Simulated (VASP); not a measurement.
# MgGe24 (a cell with a defect) in VASP: single point with PBEsol

Aim: the single point of MgGe24 (a cell with a defect) with PBEsol.

Everything below comes from runs of VASP 6.6.1. Logs are shortened: lines on timing, memory, paths and dates and some standing lists are left out, and cuts for length are marked.

### Step 1. The cell of the first run

The cell holds a defect, 25 atoms: a = 8.026 Å, b = 8.026 Å, c = 12.040 Å, α = 60.00°, β = 60.00°, γ = 60.00°.

### Step 2. Single point, PBEsol

The input, INCAR:

```
SYSTEM = MgGe24
PREC = Accurate
ENCUT = 520
EDIFF = 1E-6
ISMEAR = -1
SIGMA = 0.05
LREAL = .FALSE.
LASPH = .TRUE.
NELM = 120
ALGO = Normal
ISIF = 2
LWAVE = .FALSE.
LCHARG = .TRUE.
GGA = PS
LELF = .TRUE.
LVHAR = .TRUE.
NBANDS = 187
NELECT = 336.0
ISYM = 0
GGA_COMPAT = .FALSE.
```

The input, KPOINTS:

```
Automatic mesh
0
Gamma
  1 1 1
  0.25 0.25 0.25
```

The input, POSCAR:

```
MgGe24
1.0
    0.0000000000      5.6755920000      5.6755920000
    5.6755920000      0.0000000000      5.6755920000
    8.5133880000      8.5133880000      0.0000000000
Ge Mg
24 1
Direct
    0.9995200000      0.0014180000      0.9998260000
    0.0068180000      0.9792950000      0.6685570000
    0.5065230000      0.4920000000      0.3321160000
    0.1272540000      0.1183170000      0.0871800000
    0.1273720000      0.1205980000      0.7543040000
    0.6212680000      0.6271140000      0.4163340000
    0.9999240000      0.9976490000      0.3321440000
    0.5107740000      0.4911270000      0.9995210000
    0.4873780000      0.4983920000      0.6688160000
    0.1278460000      0.1203020000      0.4159210000
    0.6194040000      0.6262790000      0.0872590000
    0.6222250000      0.6259840000      0.7540660000
    0.9903610000      0.4892470000      0.0209160000
    0.5012810000      0.0006230000      0.3304750000
    0.0098530000      0.5092720000      0.6731700000
    0.1390100000      0.6296550000      0.0771620000
    0.6276860000      0.1195990000      0.4164840000
    0.1203170000      0.6119380000      0.7769070000
    0.5003970000      0.9994900000      0.9990090000
    0.0101270000      0.5104000000      0.3224510000
    0.5003630000      0.9991980000      0.6607500000
    0.6268580000      0.1181970000      0.0852190000
    0.1356040000      0.6269320000      0.4216880000
    0.6223810000      0.1130750000      0.7537420000
    0.8797360000      0.3733050000      0.5855670000
```

Potentials or basis: VASP PAW PBE potentials, release 64 (Ge_d, Mg).

Started as:

```
cat potpaw_PBE.64/Ge_d/POTCAR potpaw_PBE.64/Mg/POTCAR > POTCAR
mpirun -np 1 vasp_std > vasp.out
```

OUTCAR:

```text
SYSTEM = MgGe24
   PREC = Accurate
   ENCUT = 520
   EDIFF = 1E-6
   ISMEAR = -1
   LREAL = .FALSE.
   LASPH = .TRUE.
   NELM = 120
   ISIF = 2
   GGA = PS
   NELECT = 336.0
   ISYM = 0

 ion  position               nearest neighbor table
   1  1.000  0.001  1.000-   5 2.41  16 2.44  22 2.44   4 2.46
   2  0.007  0.979  0.669-  18 2.43  10 2.49  24 2.52   5 2.56  25 2.58
   3  0.507  0.492  0.332-  11 2.41  23 2.44  17 2.44   6 2.47
   4  0.127  0.118  0.087-   7 2.41  13 2.44  19 2.45   1 2.46
   5  0.127  0.121  0.754-   1 2.41  21 2.45  15 2.55   2 2.56  25 2.84
   6  0.621  0.627  0.416-  14 2.45   3 2.47   9 2.48  20 2.55  25 2.91
   7  1.000  0.998  0.332-   4 2.41  23 2.43  17 2.44  10 2.47
   8  0.511  0.491  1.000-  12 2.41  16 2.44  22 2.44  11 2.46
   9  0.487  0.498  0.669-  18 2.42   6 2.48  24 2.53  12 2.56  25 2.57
  10  0.128  0.120  0.416-  14 2.45   7 2.47   2 2.49  20 2.56  25 2.88
  11  0.619  0.626  0.087-   3 2.41  13 2.44  19 2.45   8 2.46
  12  0.622  0.626  0.754-   8 2.41  21 2.45  15 2.54   9 2.56  25 2.87
  13  0.990  0.489  0.021-  18 2.40   4 2.44  11 2.44  16 2.46
  14  0.501  0.001  0.330-  22 2.41  10 2.45   6 2.45  17 2.45
  15  0.010  0.509  0.673-  18 2.43  23 2.47  12 2.54   5 2.55  25 2.61
  16  0.139  0.630  0.077-  20 2.41   8 2.44   1 2.44  13 2.46
  17  0.628  0.120  0.416-  21 2.40   7 2.44   3 2.44  14 2.45
  18  0.120  0.612  0.777-  13 2.40   9 2.42   2 2.43  15 2.43
  19  0.500  0.999  0.999-  24 2.41   4 2.45  11 2.45  22 2.45
  20  0.010  0.510  0.322-  16 2.41   6 2.55  10 2.56  23 2.57  25 2.59
  21  0.500  0.999  0.661-  17 2.40   5 2.45  12 2.45  24 2.46
  22  0.627  0.118  0.085-  14 2.41   1 2.44   8 2.44  19 2.45
  23  0.136  0.627  0.422-   7 2.43   3 2.44  15 2.47  20 2.57  25 2.89
  24  0.622  0.113  0.754-  19 2.41  21 2.46   2 2.52   9 2.53  25 2.94
  25  0.880  0.373  0.586-   9 2.57   2 2.58  20 2.59  15 2.61   5 2.84  12 2.87  10 2.88  23 2.89
                             6 2.91  24 2.94

IMPORTANT INFORMATION: All symmetrisations will be switched off!
NOSYMM: (Re-)initialisation of all symmetry stuff for point group C_1.

----------------------------------------------------------------------------------------

                                     Primitive cell

  volume of cell :     548.4724

  direct lattice vectors                    reciprocal lattice vectors
     0.000000000  5.675592000  5.675592000    -0.088096537  0.088096537  0.088096537
     5.675592000  0.000000000  5.675592000     0.088096537 -0.088096537  0.088096537
     8.513388000  8.513388000  0.000000000     0.058731025  0.058731025 -0.058731025

  length of vectors
     8.026499181  8.026499181 12.039748771     0.152587678  0.152587678  0.101725119

  position of ions in fractional coordinates (direct lattice)
     0.999520000  0.001418000  0.999826000
     0.006818000  0.979295000  0.668557000
     0.506523000  0.492000000  0.332116000
     0.127254000  0.118317000  0.087180000
     0.127372000  0.120598000  0.754304000
     0.621268000  0.627114000  0.416334000
[... 17 lines left out ...]
     0.622381000  0.113075000  0.753742000
     0.879736000  0.373305000  0.585567000

  ion indices of the primitive-cell ions
   primitive index   ion index
                 1           1
                 2           2
                 3           3
                 4           4
                 5           5
                 6           6
[... 17 lines left out ...]
                24          24
                25          25

----------------------------------------------------------------------------------------

 KPOINTS: Automatic mesh

Automatic generation of k-mesh.
 Grid dimensions read from file:
 generate k-points for:    1    1    1

 Generating k-lattice:

  Cartesian coordinates                     Fractional coordinates (reciprocal lattice)
    -0.088096537  0.088096537  0.088096537     1.000000000  0.000000000  0.000000000
     0.088096537 -0.088096537  0.088096537     0.000000000  1.000000000  0.000000000
     0.058731025  0.058731025 -0.058731025     0.000000000  0.000000000  1.000000000

  Length of vectors
     0.152587678  0.152587678  0.101725119

  Shift w.r.t. Gamma in fractional coordinates (k-lattice)
     0.250000000  0.250000000  0.250000000

 Subroutine IBZKPT returns following result:
 ===========================================

 Found      1 irreducible k-points:

 Following reciprocal coordinates:
            Coordinates               Weight
  0.250000  0.250000  0.250000      2.000000
   k-points           NKPTS =      1   k-points in BZ     NKDIM =      1   number of bands    NBANDS=    187
   number of dos      NEDOS =    301   number of ions     NIONS =     25
   total plane-waves  NPLWV = 324000
   dimension x,y,z NGX =    60 NGY =   60 NGZ =   90
   dimension x,y,z NGXF=   120 NGYF=  120 NGZF=  180
   ions per type =              24   1
   NGX,Y,Z   is equivalent  to a cutoff of  12.43, 12.43, 12.43 a.u.
   NGXF,Y,Z  is equivalent  to a cutoff of  24.85, 24.85, 24.85 a.u.
 SYSTEM =  MgGe24
   PREC   = accura    normal or accurate (medium, high low for compatibility)
   ISTART =      0    job   : 0-new  1-cont  2-samecut
   ICHARG =      2    charge: 1-file 2-atom 10-const
   ISPIN  =      1    spin polarized calculation?
   LNONCOLLINEAR =      F non collinear calculations
   LSORBIT =      F    spin-orbit coupling
   LASPH  =      T    aspherical Exc in radial PAW
   ENCUT  =  520.0 eV  38.22 Ry    6.18 a.u.  14.92 14.92 22.39*2*pi/ulx,y,z
   NELM   =    120;   NELMIN=  2; NELMDL= -5     # of ELM steps
   EDIFF  = 0.1E-05   stopping-criterion for ELM
   LREAL  =      F    real-space projection
   EDIFFG = 0.1E-04   stopping-criterion for IOM
   NSW    =      0    number of steps for IOM
   IBRION =     -1    ionic relax: 0-MD 1-quasi-New 2-CG
   NFREE  =      0    steps in history (QN), initial steepest desc. (CG)
   ISIF   =      2    stress and relaxation
   ISYM   =      0    0-nonsym 1-usesym 2-fastsym
   POTIM  = 0.5000    time-step for ionic-motion
   TEBEG  =    0.0;   TEEND  =   0.0 temperature during run
   PSTRESS=    0.0 pullay stress
   NELECT =     336.0000    total number of electrons
   NUPDOWN=      -1.0000    fix difference up-down
   EMIN   =  10.00;   EMAX   =-10.00  energy-range for DOS
   EFERMI =   0.00;   METHOD = LEGACY
   ISMEAR =    -1;   SIGMA  =   0.05  broadening in eV -4-tet -1-fermi 0-gaus
   EFERMI_NEDOS =   21; number of points for ismear=-14 and -15
   IALGO  =     38    algorithm
   IMIX   =      4    mixing-type and parameters
     AMIX     =   0.40;   BMIX     =  1.00
     AMIX_MAG =   1.60;   BMIX_MAG =  1.00
  volume/ion in A,a.u.               =      21.94       148.05
  Fermi-wavevector in a.u.,A,eV,Ry     =   1.390389  2.627454 26.302534  1.933182
  Thomas-Fermi vector in A             =   2.514329
   LORBIT       =      0    0 simple, 1 ext, 2 COOP (PROOUT), +10 PAW based schemes
   GGA     = PS    functional components
   LHFCALC =     F    Hartree Fock is set to
   AEXX    =    0.0000 exact exchange contribution
   IVDW    =     0    specifies the selected vdW correction
   LEPSILON=     F    determine dielectric tensor
   LRPA    =     F    only Hartree local field effects (RPA)
 non-spin polarized calculation
  energy-cutoff  :      520.00
  volume of cell :      548.47
 maximum number of plane-waves:     14748
 NGX is ok and might be reduce to    60

 number of electron     336.0000013 magnetization

 Free energy of the ion-electron system (eV)
  ---------------------------------------------------
  ext. energy  EPLUGINS =         0.00000000
  ---------------------------------------------------
  free energy    TOTEN  =      -124.96960856 eV

  energy without entropy =     -124.96937972  energy(sigma->0) =     -124.96949414

 E-fermi :   4.9900     XC(G=0): -10.1332

 val. band max:        4.5195351912   @ k =   0.2500   0.2500   0.2500
 cond. band min:       5.4457412123   @ k =   0.2500   0.2500   0.2500
 fundamental gap:      0.9262060211
 Fermi energy:         4.9900076903

 k-point     1 :       0.2500    0.2500    0.2500
  band No.  band energies     occupation
      1     -20.0452      2.00000
      2     -20.0168      2.00000
      3     -19.9826      2.00000
      4     -19.9541      2.00000
      5     -19.9225      2.00000
      6     -19.8920      2.00000
[... 172 lines left out ...]
    179       6.7094      0.00000
    180       6.9419      0.00000
 [bands above 180 left out]

------------------------ aborting loop because EDIFF is reached ----------------------------------------

  FORCE on cell =-STRESS in cart. coord.  units (eV):
  Direction    XX          YY          ZZ          XY          YZ          ZX
  --------------------------------------------------------------------------------------
  -------------------------------------------------------------------------------------
  Total       -2.0366018     -2.0394656    -19.3605677    -19.8841554      1.4072396      1.3445289
  in kB       -5.9492463     -5.9576118    -56.5553784    -58.0848633      4.1107764      3.9275885
  external PRESSURE =     -22.8207455 kB  Pullay stress =       0.0000000 kB

 VOLUME and BASIS-vectors are now :
 -----------------------------------------------------------------------------
  energy-cutoff  :      520.00
  volume of cell :      548.47
      direct lattice vectors                 reciprocal lattice vectors
     0.000000000  5.675592000  5.675592000    -0.088096537  0.088096537  0.088096537
     5.675592000  0.000000000  5.675592000     0.088096537 -0.088096537  0.088096537
     8.513388000  8.513388000  0.000000000     0.058731025  0.058731025 -0.058731025

 POSITION                                       TOTAL-FORCE (eV/Angst)
 -----------------------------------------------------------------------------------
      8.51995     14.18477      5.68092        -0.003008      0.001448      0.005386
     11.24976      5.73038      5.59678        -0.000648      0.005374      0.006088
      5.61982      5.70225      5.66721         0.001667     -0.000996      0.001907
      1.41372      1.46444      1.39376         0.003733      0.000114     -0.003680
      7.10615      7.14459      1.40738         0.004542      0.005402     -0.002597
      7.10366      7.07048      7.08531        -0.001804     -0.003676     -0.001757
[... 17 lines left out ...]
      7.05867      9.94928      4.17415         0.005482     -0.004622     -0.008031
      7.10389      9.97818      7.11175        -0.002807     -0.003033      0.001044
 -----------------------------------------------------------------------------------
    total drift:                                0.003027      0.003985     -0.004409

  FREE ENERGIE OF THE ION-ELECTRON SYSTEM (eV)
  ---------------------------------------------------
  free  energy   TOTEN  =      -124.9696085641 eV

  energy  without entropy=     -124.9693797155  energy(sigma->0) =     -124.96949414
```

It took 6.8 min on 1 thread of Oxide Virtual Turin-like, shared host; peak memory 0.62 GiB.

Results:

* Free energy: -124.9696 eV
* Largest force: 0.011 eV/Å

Forces in eV/Å, atoms in the order of the input:
```
Ge  -0.003  0.001  0.005
Ge  -0.001  0.005  0.006
Ge   0.002 -0.001  0.002
Ge   0.004  0.000 -0.004
Ge   0.005  0.005 -0.003
Ge  -0.002 -0.004 -0.002
Ge   0.003  0.003  0.004
Ge   0.003 -0.005  0.003
Ge   0.001 -0.001  0.002
Ge  -0.004 -0.001 -0.002
Ge  -0.002  0.005 -0.005
Ge   0.003  0.003 -0.003
Ge  -0.004 -0.001  0.007
Ge   0.001  0.000 -0.002
Ge  -0.005  0.000  0.002
Ge   0.003  0.001 -0.009
Ge   0.000 -0.001  0.000
Ge  -0.003 -0.003 -0.001
Ge  -0.002 -0.001  0.000
Ge  -0.001  0.004  0.004
Ge  -0.003  0.000  0.004
Ge   0.001 -0.001  0.000
Ge   0.001 -0.002 -0.003
Ge   0.005 -0.005 -0.008
Mg  -0.003 -0.003  0.001
```

Caveat: the k points lie up to 0.96 Å⁻¹ apart, too coarse for converged energies, forces and pressures; the cell carries a net charge on a neutralising background, which shifts energy and pressure; the cell is charged against a uniform background, so pressure and absolute levels hang on convention; the PAW data sets were made with another functional, which shifts forces and pressure a little.
